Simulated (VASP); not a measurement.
Set up this calculation in VASP 6.6.1, as the native input.

```yaml
Task: single point
Functional: PBE
Dispersion: D3(BJ)
Potentials_or_basis: VASP PAW PBE potentials, release 64 (C, Si)
Cutoff: 520 eV
k_mesh: 6 × 4 × 1
Occupations: gaussian, width 0.1 eV
Spin: no spin polarisation
Dipole_correction: yes
Further_INCAR_settings: LREAL = Auto; ALGO = Normal; EDIFF = 1e-06; NBANDS = 58
```

The structure of SiC20 lies in POSCAR:

```
SiC20
1.0
    4.9300510483      0.0000000000      0.0000000000
   -1.2325127621      7.0736882673      0.0000000000
    0.0000000000      0.0000000000     22.1293523549
C Si
20 1
Direct
    0.3858166895      0.5432667578      0.1807554029
    0.8858166895      0.5432667578      0.1807554029
    0.2722014076      0.0888056305      0.2267404590
    0.7722014076      0.0888056305      0.2267404590
    0.4009962183      0.6039848731      0.2420688497
    0.9009962183      0.6039848731      0.2420688497
    0.0297911243      0.1191644973      0.2573972018
    0.5297911243      0.1191644973      0.2573972018
    0.1585861258      0.6343445031      0.2727255152
    0.6585861258      0.6343445031      0.2727255152
    0.0461074868      0.1844301691      0.3199090572
    0.5461074868      0.1844301691      0.3199090572
    0.1537589873      0.6150359018      0.3368154657
    0.6537589873      0.6150359018      0.3368154657
    0.3084764848      0.2339064522      0.3480645378
    0.8084764848      0.2339064522      0.3480645378
    0.3880568074      0.5522270554      0.3629961795
    0.8880568074      0.5522270554      0.3629961795
    0.3445502047      0.3782016492      0.3944694004
    0.8445502047      0.3782016492      0.3944694004
    0.5945502047      0.8782016492      0.5481114928
```

One way to write it, as run:

INCAR

```
SYSTEM = SiC20
  PREC = Accurate
  ENCUT = 520
  EDIFF = 1E-6
  ISMEAR = 0
  SIGMA = 0.1
  LREAL = Auto
  LASPH = .True.
  NELM = 80
  ALGO = Normal
  ISIF = 2
  LWAVE = .False.
  LCHARG = .True.
  LDIPOL = .True.
  IDIPOL = 3
  DIPOL = 0.5 0.5 0.306
  GGA = PE
  IVDW = 12
  LELF = .True.
  LVHAR = .True.
  LVACPOTAV = .True.
  NBANDS = 58
```

KPOINTS

```
Automatic mesh
0
Gamma
  6 4 1
  0 0 0
```

Potentials or basis: VASP PAW PBE potentials, release 64 (C, Si).

Run with:

```sh
$ cat potpaw_PBE.64/C/POTCAR potpaw_PBE.64/Si/POTCAR > POTCAR
$ mpirun -np 1 vasp_std > vasp.out
```

It gave:

```json
{
 "Largest force": "2.592 eV/Å",
 "Band gap on the k mesh": "zero (bands 42 and 43 overlap by 0.08 eV)",
 "Dispersion energy per atom": "-0.110 eV"
}
```

Run time: 15 min on 1 thread of Intel(R) Xeon(R) 6975P-C (Granite Rapids) (shared host), peak memory 0.91 GiB.
